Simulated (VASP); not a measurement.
# RbPrSn (Pmmm) in VASP: notebook, part 2 of 2

VASP 6.6.1. Earlier steps stand in the parts before.

## Step 4: Relaxation of cell and atoms, PBE

The input, INCAR:

```
ALGO = Normal
EDIFF = 1E-7
EDIFFG = -0.04
ENCUT = 500
GGA = PE
GGA_COMPAT = F
IBRION = 2
ISIF = 3
ISMEAR = 0
LASPH = T
LCHARG = F
LMAXMIX = 6
LREAL = F
LWAVE = F
NELM = 200
NELMIN = 4
NSW = 90
PREC = Accurate
SIGMA = 0.1
```

The input, KPOINTS:

```
k-points
0
Gamma
  4 4 4
```

The input, POSCAR:

```
RbPrSn
1.0
    4.4568402900      0.0000000000      0.0000000000
    0.0000000000      4.4887346200      0.0000000000
    0.0000000000      0.0000000000      5.4846126100
Rb Pr Sn
1 1 1
Direct
    0.5000000000      0.0000000000      0.0000000000
    0.0000000000      0.0000000000      0.5000000000
    0.0000000000      0.5000000000      0.0000000000
```

On the command line:

```sh
$ cat potpaw_PBE.64/Rb_sv/POTCAR potpaw_PBE.64/Pr_3/POTCAR potpaw_PBE.64/Sn_d/POTCAR > POTCAR
$ mpirun -np 1 vasp_std > vasp.out
```

Wall time 13 min (1 thread of Intel Xeon Platinum 8259CL at 2.50GHz (Skylake/Cascade Lake), shared host); peak memory 0.29 GiB.

The run converged. Its results:

* Free energy: -10.0191 eV
* Relaxed volume: 46.40 Å³/atom
* Relaxed cell: a = 6.898 Å, b = 4.105 Å, c = 4.915 Å, α = 90.00°, β = 90.00°, γ = 90.00°
* Space group after relaxing (to 0.1 Å): Pmmm (No. 47)
* Energy gained by relaxing: 716.4 meV/atom
* Ionic steps: 20
* Pressure after relaxing: 0.0 GPa
* Band gap on the k mesh: zero (bands 17 and 18 overlap by 1.22 eV)

Stress tensor (GPa, compression positive):
```
 0.01  0.00  0.00
 0.00  0.03  0.00
 0.00  0.00 -0.07
```

Step by step:
```
step  energy change (eV)  largest force (eV/Å)  pressure (GPa)  volume (Å³)
   1              0.0000                0.0000            4.11       109.72
   2             -0.7522                0.0000            0.09       124.72
   3             -1.2090                0.0000           -2.47       145.47
   4             -1.1120                0.0000           -4.02       187.25
   5             -1.2925                0.0000           -3.29       161.89
   6             -1.8978                0.0000           -2.28       157.21
   7             -1.9860                0.0000           -1.58       154.70
   8             -1.9901                0.0000           -1.43       154.20
   9             -2.0568                0.0000           -0.56       146.29
  10             -2.0753                0.0000            0.12       140.52
  11             -2.0758                0.0000            0.26       139.36
  12             -2.0957                0.0000            0.17       139.27
  13             -2.1438                0.0000           -0.06       138.67
  14             -2.1448                0.0000           -0.09       138.24
  15             -2.1459                0.0000           -0.07       138.41
  16             -2.1457                0.0000           -0.06       138.54
  17             -2.1459                0.0000           -0.08       138.47
  18             -2.1482                0.0000            0.23       137.71
  19             -2.1485                0.0000            0.16       137.91
  20             -2.1493                0.0000           -0.01       139.19
```

Final structure:
```
Rb Pr Sn
1.0
     6.89836    0.00000    0.00000
     0.00000    4.10539    0.00000
     0.00000    0.00000    4.91469
Rb Pr Sn
1 1 1
Direct
  0.50000 0.00000 0.00000
  0.00000 0.00000 0.50000
  0.00000 0.50000 0.00000
```

Levels at points of the mesh, in eV from the Fermi level:
```csv
k point,band 15,band 16,band 17,band 18,band 19,band 20
"(0.00, 0.00, 0.00)",-1.13,-0.76,-0.11,0.75,1.00,2.27
"(0.50, 0.00, 0.00)",-1.93,-0.16,0.62,0.67,1.26,1.28
"(0.00, 0.50, 0.00)",-2.82,-1.60,-1.33,0.17,1.45,2.23
"(0.50, 0.50, 0.00)",-2.61,-1.58,-1.26,1.07,1.22,1.71
"(0.00, 0.00, 0.50)",-2.64,-1.24,-0.09,0.07,1.51,1.75
"(0.50, 0.00, 0.50)",-2.63,-1.90,-0.13,0.38,0.70,1.73
"(0.00, 0.50, 0.50)",-1.14,-0.42,-0.04,0.32,0.84,0.89
"(0.50, 0.50, 0.50)",-0.86,-0.18,-0.16,0.33,0.35,0.82
```

Caveat: the volume moved by over 15 % at a fixed basis, so the end points are rough; spin-orbit coupling is left out, which moves the levels of the heavy elements; the 4f electrons are frozen in the core, so they carry no moment and show no levels. Spin polarisation is off, so any magnetic state and its effect on volume and gap are missing.

## Step 5: Single point, PBE

This run uses another cell than the first one, of 47.05 Å³/atom.

The input, INCAR:

```
PREC = Accurate
ENCUT = 500
EDIFF = 1E-6
ISMEAR = 0
SIGMA = 0.1
LREAL = F
LASPH = T
NELM = 200
ALGO = Normal
ISIF = 2
LWAVE = F
LCHARG = F
GGA = PE
NBANDS = 24
GGA_COMPAT = F
LMAXMIX = 6
```

The input, KPOINTS:

```
Automatic mesh
0
Gamma
  12 10 8
```

The input, POSCAR:

```
RbPrSn
1.0
    4.1749920728      0.0000000000      0.0000000000
    0.0000000000      4.8368799310      0.0000000000
    0.0000000000      0.0000000000      6.9901212572
Rb Pr Sn
1 1 1
Direct
    0.0000000000      0.0000000000      0.5000000000
    0.0000000000      0.5000000000      0.0000000000
    0.5000000000      0.0000000000      0.0000000000
```

On the command line:

```sh
$ cat potpaw_PBE.64/Rb_sv/POTCAR potpaw_PBE.64/Pr_3/POTCAR potpaw_PBE.64/Sn_d/POTCAR > POTCAR
$ mpirun -np 1 vasp_std > vasp.out
```

Run time: 9.1 min. Hardware: 1 thread of Intel Xeon Platinum 8259CL at 2.50GHz (Skylake/Cascade Lake), shared host; peak memory 0.79 GiB.

Results (log left out):

- Free energy: -10.0116 eV
- Pressure: 0.1 GPa
- Band gap on the k mesh: zero (bands 17 and 18 overlap by 1.21 eV)

Stress tensor (GPa, compression positive):
```
0.09 0.00 0.00
0.00 0.15 0.00
0.00 0.00 0.03
```

Levels at points of the mesh, in eV from the Fermi level:
```tsv
k point	band 13	band 14	band 15	band 16	band 17	band 18	band 19	band 20	band 21	band 22
(0.00, 0.00, 0.00)	-12.23	-7.10	-1.09	-0.70	0.02	0.99	1.16	2.22	2.23	2.30
(0.50, 0.00, 0.00)	-12.26	-5.72	-2.70	-1.39	-1.27	0.15	1.56	2.18	3.02	3.30
(0.00, 0.50, 0.00)	-12.22	-6.14	-2.51	-1.15	-0.17	0.14	1.53	1.77	2.06	2.41
(0.50, 0.50, 0.00)	-12.26	-6.30	-0.96	-0.35	0.09	0.43	0.87	0.90	2.34	2.69
(0.00, 0.00, 0.50)	-12.23	-7.00	-1.86	0.00	0.63	0.92	1.33	1.41	2.08	2.28
(0.50, 0.00, 0.50)	-12.27	-5.75	-2.50	-1.38	-1.21	1.00	1.20	1.80	3.22	3.24
(0.00, 0.50, 0.50)	-12.22	-6.05	-2.50	-1.78	-0.21	0.41	0.76	2.04	2.32	2.39
(0.50, 0.50, 0.50)	-12.26	-6.33	-0.68	-0.12	-0.05	0.36	0.41	0.81	2.64	3.03
```

Caveat: spin-orbit coupling is left out, which moves the levels of the heavy elements; the 4f electrons are frozen in the core, so they carry no moment and show no levels. Spin polarisation is off, so any magnetic state and its effect on volume and gap are missing.

## Step 6: Overview

| task | cell | k mesh | gap on the mesh (eV) | pressure (GPa) |
| --- | --- | --- | --- | --- |
| single point | a = 4.457, b = 4.489, c = 5.485 Å, 3 atoms, atomic positions A | 4 × 4 × 4 | none | 4.1 |
| single point | a = 7.027, b = 4.118, c = 4.885 Å, 3 atoms, atomic positions A | 4 × 4 × 4 | none | 0.1 |
| relaxation of cell and atoms | relaxed from a = 4.457, b = 4.489, c = 5.485 Å, 3 atoms, atomic positions A | 4 × 4 × 4 | none | 0.0 |
| single point | a = 4.175, b = 4.837, c = 6.990 Å, 3 atoms, atomic positions B | 12 × 10 × 8 | none | 0.1 |

Alike in all rows: level PBE; potentials or basis VASP PAW PBE potentials, release 64 (Rb_sv, Pr_3, Sn_d), 4f in core; no spin polarisation; cutoff (eV) 500; smearing gaussian 0.1 eV.

Caveats: some runs use coarse meshes; spin-orbit coupling is left out, which moves the levels of the heavy elements; the 4f electrons are frozen in the core, so they carry no moment and show no levels; the stress differs along the axes, from -2 to 11 GPa (at least some runs); the volume moved by over 15 % at a fixed basis, so the end points are rough (at least some runs).

Absolute energies hang on the potentials; compare differences alone.
